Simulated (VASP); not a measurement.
# BN (P6_3/mmc) in VASP: notebook

BN is run at these levels: r2SCAN; tasks: phonons.

All numbers are computed with VASP 6.6.1; they aren't measurements. Logs are shortened: lines on timing, memory, paths and dates and some standing lists are left out, and cuts for length are marked.

**1. The cell of the first run**

Symmetry: P6_3/mmc, No. 194, hexagonal system. The conventional cell has a = 2.484 Å, b = 2.484 Å, c = 6.826 Å, α = 90.00°, β = 90.00°, γ = 120.00°. B (site symmetry -6m2) has 3 N at 1.43 Å within 1.9 Å. N (site symmetry -6m2) has 3 B at 1.43 Å within 1.9 Å.

**2. Phonons, r2SCAN (9.12 Å³/atom)**

Input file INCAR:

```
SYSTEM = BN
PREC = Accurate
ENCUT = 520
EDIFF = 1E-8
ISMEAR = 0
SIGMA = 0.01
LREAL = .False.
LASPH = .True.
NELM = 100
ALGO = Normal
ISIF = 2
LWAVE = .False.
LCHARG = .True.
METAGGA = R2SCAN
LMIXTAU = .True.
NBANDS = 16
IBRION = 6
NFREE = 2
POTIM = 0.015
NSW = 1
```

Input file KPOINTS:

```
regular mesh
0
Gamma
  10 10 4
  0 0 0
```

Input file POSCAR:

```
BN
1.0
    2.4841548509      0.0000000000      0.0000000000
   -1.2420774254      2.1513412078      0.0000000000
    0.0000000000      0.0000000000      6.8259989617
B N
2 2
Direct
    0.3333333333      0.6666666667      0.2500000000
    0.6666666667      0.3333333333      0.7500000000
    0.3333333333      0.6666666667      0.7500000000
    0.6666666667      0.3333333333      0.2500000000
```

Potentials or basis: VASP PAW PBE potentials, release 64 (B, N).

Started as:

```sh
> cat potpaw_PBE.64/B/POTCAR potpaw_PBE.64/N/POTCAR > POTCAR
> mpirun -np 1 vasp_std > vasp.out
```

OUTCAR:

```text
SYSTEM = BN
   PREC = Accurate
   ENCUT = 520
   EDIFF = 1E-8
   ISMEAR = 0
   LREAL = .False.
   LASPH = .True.
   NELM = 100
   ISIF = 2
   METAGGA = R2SCAN
   IBRION = 6
   NFREE = 2
   POTIM = 0.015
   NSW = 1

 ion  position               nearest neighbor table
   1  0.333  0.667  0.250-   4 1.43   4 1.43   4 1.43
   2  0.667  0.333  0.750-   3 1.43   3 1.43   3 1.43
   3  0.333  0.667  0.750-   2 1.43   2 1.43   2 1.43
   4  0.667  0.333  0.250-   1 1.43   1 1.43   1 1.43

  LATTYP: Found a hexagonal cell.
 ALAT       =     2.4841548509
 C/A-ratio  =     2.7478154026

  Lattice vectors:

 A1 = (   2.4841548509,   0.0000000000,   0.0000000000)
 A2 = (  -1.2420774254,   2.1513412078,   0.0000000000)
 A3 = (   0.0000000000,   0.0000000000,   6.8259989617)

Analysis of symmetry for initial positions (statically):
=====================================================================
 Subroutine PRICEL returns:
 Original cell was already a primitive cell.

 Routine SETGRP: Setting up the symmetry group for a
 hexagonal supercell.

 Subroutine GETGRP returns: Found 24 space group operations
 (whereof 12 operations were pure point group operations)
 out of a pool of 24 trial point group operations.

The static configuration has the point symmetry D_3d.
 The point group associated with its full space group is D_6h.

Analysis of symmetry for dynamics (positions and initial velocities):
=====================================================================
 Subroutine PRICEL returns:
 Original cell was already a primitive cell.

 Routine SETGRP: Setting up the symmetry group for a
 hexagonal supercell.

 Subroutine GETGRP returns: Found 24 space group operations
 (whereof 12 operations were pure point group operations)
 out of a pool of 24 trial point group operations.

The dynamic configuration has the point symmetry D_3d.
 The point group associated with its full space group is D_6h.

 Subroutine INISYM returns: Found 24 space group operations
 (whereof 12 operations are pure point group operations),
 and found     1 'primitive' translations

----------------------------------------------------------------------------------------

                                     Primitive cell

  volume of cell :      36.4799

  direct lattice vectors                    reciprocal lattice vectors
     2.484154851  0.000000000  0.000000000     0.402551395  0.232413156  0.000000000
    -1.242077425  2.151341208  0.000000000     0.000000000  0.464826312  0.000000000
     0.000000000  0.000000000  6.825998962     0.000000000  0.000000000  0.146498704

  length of vectors
     2.484154851  2.484154851  6.825998962     0.464826312  0.464826312  0.146498704

  position of ions in fractional coordinates (direct lattice)
     0.333333333  0.666666667  0.250000000
     0.666666667  0.333333333  0.750000000
     0.333333333  0.666666667  0.750000000
     0.666666667  0.333333333  0.250000000

  ion indices of the primitive-cell ions
   primitive index   ion index
                 1           1
                 2           2
                 3           3
                 4           4

----------------------------------------------------------------------------------------

 KPOINTS: regular mesh

Automatic generation of k-mesh.
[... 61 lines left out ...]
   LNONCOLLINEAR =      F non collinear calculations
   LSORBIT =      F    spin-orbit coupling
   LASPH  =      T    aspherical Exc in radial PAW
   ENCUT  =  520.0 eV  38.22 Ry    6.18 a.u.   4.62  4.62 12.69*2*pi/ulx,y,z
   NELM   =    100;   NELMIN=  2; NELMDL= -5     # of ELM steps
   EDIFF  = 0.1E-07   stopping-criterion for ELM
   LREAL  =      F    real-space projection
   EDIFFG = 0.1E-06   stopping-criterion for IOM
   NSW    =     85    number of steps for IOM
   IBRION =      6    ionic relax: 0-MD 1-quasi-New 2-CG
   NFREE  =      2    steps in history (QN), initial steepest desc. (CG)
   ISIF   =      2    stress and relaxation
   ISYM   =      2    0-nonsym 1-usesym 2-fastsym
   POTIM  = 0.0150    time-step for ionic-motion
   TEBEG  =    0.0;   TEEND  =   0.0 temperature during run
   PSTRESS=    0.0 pullay stress
   NELECT =      16.0000    total number of electrons
   NUPDOWN=      -1.0000    fix difference up-down
   EMIN   =  10.00;   EMAX   =-10.00  energy-range for DOS
   EFERMI =   0.00;   METHOD = LEGACY
   ISMEAR =     0;   SIGMA  =   0.01  broadening in eV -4-tet -1-fermi 0-gaus
   EFERMI_NEDOS =   21; number of points for ismear=-14 and -15
   IALGO  =     38    algorithm
   IMIX   =      4    mixing-type and parameters
     AMIX     =   0.40;   BMIX     =  1.00
     AMIX_MAG =   1.60;   BMIX_MAG =  1.00
  volume/ion in A,a.u.               =       9.12        61.54
  Fermi-wavevector in a.u.,A,eV,Ry     =   1.243837  2.350511 21.049984  1.547130
  Thomas-Fermi vector in A             =   2.378130
   LORBIT       =      0    0 simple, 1 ext, 2 COOP (PROOUT), +10 PAW based schemes
   METAGGA = R2SCAN    functional components
   LHFCALC =     F    Hartree Fock is set to
   AEXX    =    0.0000 exact exchange contribution
   IVDW    =     0    specifies the selected vdW correction
   LEPSILON=     F    determine dielectric tensor
   LRPA    =     F    only Hartree local field effects (RPA)
 finite differences with symmetry
 non-spin polarized calculation
 Gauss-broadening in eV      SIGMA  =   0.01
  energy-cutoff  :      520.00
  volume of cell :       36.48
 maximum number of plane-waves:       998
   NGX =  9   NGY =  9   NGZ = 25

--------------------------------------- Ionic step        1  -------------------------------------------

 number of electron      16.0000000 magnetization

 Free energy of the ion-electron system (eV)
  ---------------------------------------------------
  ext. energy  EPLUGINS =         0.00000000
  ---------------------------------------------------
  free energy    TOTEN  =       -38.58169971 eV

  energy without entropy =      -38.58169971  energy(sigma->0) =      -38.58169971

------------------------ aborting loop because EDIFF is reached ----------------------------------------

  FORCE on cell =-STRESS in cart. coord.  units (eV):
  Direction    XX          YY          ZZ          XY          YZ          ZX
  --------------------------------------------------------------------------------------
  -------------------------------------------------------------------------------------
  Total        1.8694661      1.8694661     -0.0203819      0.0000000     -0.0000000      0.0000000
  in kB       82.1058286     82.1058286     -0.8951599      0.0000000     -0.0000000      0.0000000
  external PRESSURE =      54.4388324 kB  Pullay stress =       0.0000000 kB
[... 291 lines left out ...]
--------------------------------------- Ionic step        9  -------------------------------------------

 number of electron      15.9999998 magnetization

 Free energy of the ion-electron system (eV)
  ---------------------------------------------------
  ext. energy  EPLUGINS =         0.00000000
  ---------------------------------------------------
  free energy    TOTEN  =       -38.58007401 eV

  energy without entropy =      -38.58007401  energy(sigma->0) =      -38.58007401

 E-fermi :   2.0589     XC(G=0): -10.6042

 val. band max:        1.9132053444   @ k =   0.3000   0.3000   0.0000
 cond. band min:       6.8451198029   @ k =   0.5000  -0.0000   0.0000
 fundamental gap:      4.9319144584
 Fermi energy:         2.0588994197

 k-point     1 :       0.0000    0.0000    0.0000
  band No.  band energies     occupation
      1     -17.0212      2.00000
      2     -16.7886      2.00000
      3      -4.4873      2.00000
      4      -2.5884      2.00000
      5       0.5678      2.00000
      6       0.5678      2.00000
[... 433 lines left out ...]
      3      -7.1113      2.00000
      4      -7.0686      2.00000
      5      -2.9472      2.00000
      6      -2.9085      2.00000
[... 8 lines left out ...]
     15      18.0211      0.00000
     16      20.5779      0.00000

 [... further k-points ...]
[... 5 lines left out ...]
  --------------------------------------------------------------------------------------
  -------------------------------------------------------------------------------------
  Total        1.8684306      1.8684306     -0.0239404      0.0000000      0.0000000      0.0000000
  in kB       82.0603530     82.0603530     -1.0514487      0.0000000      0.0000000      0.0000000
  external PRESSURE =      54.3564191 kB  Pullay stress =       0.0000000 kB
[... 19 lines left out ...]
  FREE ENERGIE OF THE ION-ELECTRON SYSTEM (eV)
  ---------------------------------------------------
  free  energy   TOTEN  =       -38.5800740055 eV

  energy  without entropy=      -38.5800740055  energy(sigma->0) =      -38.58007401

 INTERNAL STRAIN TENSORS FROM DISPLACED ATOMS
 ============================================

 INTERNAL STRAIN TENSOR FOR ION    1 for displacements in x,y,z  (eV/Angst):
          X           Y           Z          XY          YZ          ZX
  --------------------------------------------------------------------------------
  x    -0.00000     0.00000    -0.00000   -13.65107     0.00000     0.00000
  y   -13.65107    13.65107     0.00000     0.00000     0.00000     0.00000
  z     0.00000     0.00000    -0.00000     0.00000     0.00000    -0.00000

 INTERNAL STRAIN TENSOR FOR ION    4 for displacements in x,y,z  (eV/Angst):
          X           Y           Z          XY          YZ          ZX
  --------------------------------------------------------------------------------
  x     0.00000    -0.00000     0.00000    13.79777     0.00000     0.00000
  y    13.79777   -13.79777     0.00000    -0.00000     0.00000     0.00000
  z     0.00000    -0.00000     0.00000     0.00000     0.00000     0.00000

 Eigenvectors and eigenvalues of the dynamical matrix
 ----------------------------------------------------

   1 f  =   42.058711 THz   264.262677 2PiTHz 1402.927597 cm-1   173.940775 meV
             X         Y         Z           dx          dy          dz
     -0.000000  1.434227  1.706500     0.422330    0.321902   -0.000000
      1.242077  0.717114  5.119499    -0.422330   -0.321902   -0.000000
     -0.000000  1.434227  5.119499     0.371351    0.283046   -0.000000
      1.242077  0.717114  1.706500    -0.371351   -0.283046   -0.000000
[... 71 lines left out ...]
  12 f/i=    0.009336 THz     0.058659 2PiTHz    0.311412 cm-1     0.038610 meV
             X         Y         Z           dx          dy          dz
     -0.000000  1.434227  1.706500     0.000000   -0.000000    0.466968
      1.242077  0.717114  5.119499     0.000000   -0.000000    0.466968
     -0.000000  1.434227  5.119499     0.000000   -0.000000    0.530981
      1.242077  0.717114  1.706500     0.000000   -0.000000    0.530981

 ELASTIC MODULI CONTR FROM IONIC RELAXATION (kBar)
 Direction    XX          YY          ZZ          XY          YZ          ZX
 --------------------------------------------------------------------------------
 XX        -383.2867    383.2867     -0.0000     -0.0000      0.0000      0.0000
 YY         383.2867   -383.2867      0.0000     -0.0000      0.0000     -0.0000
 ZZ          -0.0000      0.0000     -0.0000     -0.0000      0.0000      0.0000
 XY          -0.0000     -0.0000     -0.0000   -383.2867      0.0000     -0.0000
 YZ           0.0000      0.0000      0.0000      0.0000      0.0000      0.0000
 ZX           0.0000     -0.0000      0.0000     -0.0000      0.0000     -0.0000
 --------------------------------------------------------------------------------
```

It took 17 min on 1 thread of AMD EPYC 9R45 (Zen 5), shared host; peak memory 0.24 GiB.

What came out:

```
Highest phonon frequency at Γ, LO-TO splitting left out : 1403 cm⁻¹
```

Phonon frequencies in cm⁻¹ (negative: imaginary):
| q point | frequencies |
| --- | --- |
| (0.000, 0.000, 0.000) | 0 0 0 45 45 101 770 823 1403 1403 1403 1403 |

Caveat: the cell stands under pressure or tension, which shifts response properties; the PAW data sets were made with another functional, which shifts forces and pressure a little.

**3. Phonons, r2SCAN (displacement of 0.002 Å)**

Input file INCAR:

```
SYSTEM = BN
  ALGO = Normal
  EDIFF = 1E-8
  ENCUT = 520
  IBRION = 6
  ISIF = 2
  ISMEAR = 0
  LASPH = .TRUE.
  LCHARG = .FALSE.
  LMIXTAU = .TRUE.
  LREAL = .FALSE.
  LWAVE = .FALSE.
  METAGGA = R2SCAN
  NELM = 100
  NFREE = 2
  NSW = 1
  POTIM = 0.015
  PREC = Accurate
  SIGMA = 0.01
```

Input file KPOINTS:

```
k-points
0
G
  10 10 4
  0 0 0
```

Input file POSCAR:

```
BN
1.0
    2.5009401901      0.0000000000      0.0000000000
   -1.2504700951      2.1658777380      0.0000000000
    0.0000000000      0.0000000000      6.8721219754
B N
2 2
Direct
    0.3333333333      0.6666666667      0.2500000000
    0.6666666667      0.3333333333      0.7500000000
    0.3333333333      0.6666666667      0.7500000000
    0.6666666667      0.3333333333      0.2500000000
```

Potentials or basis: VASP PAW PBE potentials, release 64 (B, N).

Started as:

```sh
> cat potpaw_PBE.64/B/POTCAR potpaw_PBE.64/N/POTCAR > POTCAR
> mpirun -np 1 vasp_std > vasp.out
```

OUTCAR:

```text
SYSTEM = BN
   EDIFF = 1E-8
   ENCUT = 520
   IBRION = 6
   ISIF = 2
   ISMEAR = 0
   LASPH = .TRUE.
   LREAL = .FALSE.
   METAGGA = R2SCAN
   NELM = 100
   NFREE = 2
   NSW = 1
   POTIM = 0.015
   PREC = Accurate

 ion  position               nearest neighbor table
   1  0.333  0.667  0.250-   4 1.44   4 1.44   4 1.44
   2  0.667  0.333  0.750-   3 1.44   3 1.44   3 1.44
   3  0.333  0.667  0.750-   2 1.44   2 1.44   2 1.44
   4  0.667  0.333  0.250-   1 1.44   1 1.44   1 1.44

  LATTYP: Found a hexagonal cell.
 ALAT       =     2.5009401901
 C/A-ratio  =     2.7478154026

  Lattice vectors:

 A1 = (   2.5009401901,   0.0000000000,   0.0000000000)
 A2 = (  -1.2504700951,   2.1658777380,   0.0000000000)
 A3 = (   0.0000000000,   0.0000000000,   6.8721219754)

Analysis of symmetry for initial positions (statically):
=====================================================================
 Subroutine PRICEL returns:
 Original cell was already a primitive cell.

 Routine SETGRP: Setting up the symmetry group for a
 hexagonal supercell.

 Subroutine GETGRP returns: Found 24 space group operations
 (whereof 12 operations were pure point group operations)
 out of a pool of 24 trial point group operations.

The static configuration has the point symmetry D_3d.
 The point group associated with its full space group is D_6h.

Analysis of symmetry for dynamics (positions and initial velocities):
=====================================================================
 Subroutine PRICEL returns:
 Original cell was already a primitive cell.
[... 483 lines left out ...]

 k-point     1 :       0.0000    0.0000    0.0000
  band No.  band energies     occupation
      1     -17.0289      2.00000
      2     -16.8066      2.00000
      3      -4.4956      2.00000
      4      -2.6461      2.00000
      5       0.4073      2.00000
      6       0.4073      2.00000
      7       0.4347      2.00000
      8       0.4347      2.00000
      9       7.1517      0.00000
     10      12.3700      0.00000
     11      14.0985      0.00000
     12      14.0985      0.00000
[... 331 lines left out ...]
 k-point    24 :       0.4000    0.1000    0.2500
  band No.  band energies     occupation
      1     -13.7969      2.00000
      2     -13.7419      2.00000
      3      -7.1684      2.00000
      4      -7.1266      2.00000
      5      -3.0484      2.00000
      6      -3.0108      2.00000
      7       0.4228      2.00000
      8       1.0962      2.00000
      9       7.1552      0.00000
     10       7.9188      0.00000
     11      12.7548      0.00000
     12      13.3693      0.00000

 [... further k-points ...]
[... 5 lines left out ...]
  --------------------------------------------------------------------------------------
  -------------------------------------------------------------------------------------
  Total        0.1596719      0.1596719     -0.0583039     -0.0000000      0.0000000      0.0000000
  in kB        6.8724392      6.8724392     -2.5094581     -0.0000000      0.0000000      0.0000000
  external PRESSURE =       3.7451401 kB  Pullay stress =       0.0000000 kB
[... 19 lines left out ...]
  FREE ENERGIE OF THE ION-ELECTRON SYSTEM (eV)
  ---------------------------------------------------
  free  energy   TOTEN  =       -38.5944715097 eV

  energy  without entropy=      -38.5944715097  energy(sigma->0) =      -38.59447151

 INTERNAL STRAIN TENSORS FROM DISPLACED ATOMS
 ============================================

 INTERNAL STRAIN TENSOR FOR ION    1 for displacements in x,y,z  (eV/Angst):
          X           Y           Z          XY          YZ          ZX
  --------------------------------------------------------------------------------
  x     0.00000    -0.00000    -0.00000   -12.03037     0.00000     0.00000
  y   -12.03037    12.03037    -0.00000    -0.00000     0.00000     0.00000
  z     0.00000    -0.00000    -0.00000     0.00000    -0.00000    -0.00000

 INTERNAL STRAIN TENSOR FOR ION    4 for displacements in x,y,z  (eV/Angst):
          X           Y           Z          XY          YZ          ZX
  --------------------------------------------------------------------------------
  x    -0.00000     0.00000     0.00000    12.16446     0.00000     0.00000
  y    12.16446   -12.16446    -0.00000     0.00000     0.00000     0.00000
  z     0.00000    -0.00000     0.00000     0.00000     0.00000     0.00000

 Eigenvectors and eigenvalues of the dynamical matrix
 ----------------------------------------------------

   1 f  =   40.926050 THz   257.145958 2PiTHz 1365.146095 cm-1   169.256468 meV
             X         Y         Z           dx          dy          dz
     -0.000000  1.443918  1.718030     0.268791   -0.457920    0.000000
      1.250470  0.721959  5.154091    -0.268791    0.457920   -0.000000
     -0.000000  1.443918  5.154091     0.236388   -0.402717   -0.000000
      1.250470  0.721959  1.718030    -0.236388    0.402717   -0.000000
[... 71 lines left out ...]
  12 f/i=    0.003806 THz     0.023916 2PiTHz    0.126966 cm-1     0.015742 meV
             X         Y         Z           dx          dy          dz
     -0.000000  1.443918  1.718030    -0.000000   -0.000000    0.466840
      1.250470  0.721959  5.154091    -0.000000   -0.000000    0.466840
     -0.000000  1.443918  5.154091    -0.000000   -0.000000    0.531094
      1.250470  0.721959  1.718030    -0.000000   -0.000000    0.531094

 ELASTIC MODULI CONTR FROM IONIC RELAXATION (kBar)
 Direction    XX          YY          ZZ          XY          YZ          ZX
 --------------------------------------------------------------------------------
 XX        -310.5763    310.5763      0.0000      0.0000     -0.0000      0.0000
 YY         310.5763   -310.5763     -0.0000      0.0000      0.0000     -0.0000
 ZZ           0.0000     -0.0000     -0.0000     -0.0000     -0.0000     -0.0000
 XY           0.0000      0.0000     -0.0000   -310.5763      0.0000      0.0000
 YZ          -0.0000      0.0000     -0.0000      0.0000     -0.0000     -0.0000
 ZX           0.0000     -0.0000     -0.0000      0.0000     -0.0000     -0.0000
 --------------------------------------------------------------------------------
```

Run time: 15 min. Hardware: 1 thread of AMD EPYC 9R45 (Zen 5), shared host; peak memory 0.23 GiB.

What came out:

```
Highest phonon frequency at Γ, LO-TO splitting left out : 1365 cm⁻¹
```

Phonon frequencies in cm⁻¹ (negative: imaginary):
```tsv
q point	frequencies
(0.000, 0.000, 0.000)	0 0 0 39 39 95 774 825 1365 1365 1365 1365
```

Caveat: the cell differs from its parent crystal (displacement of 0.002 Å); the PAW data sets were made with another functional, which shifts forces and pressure a little.
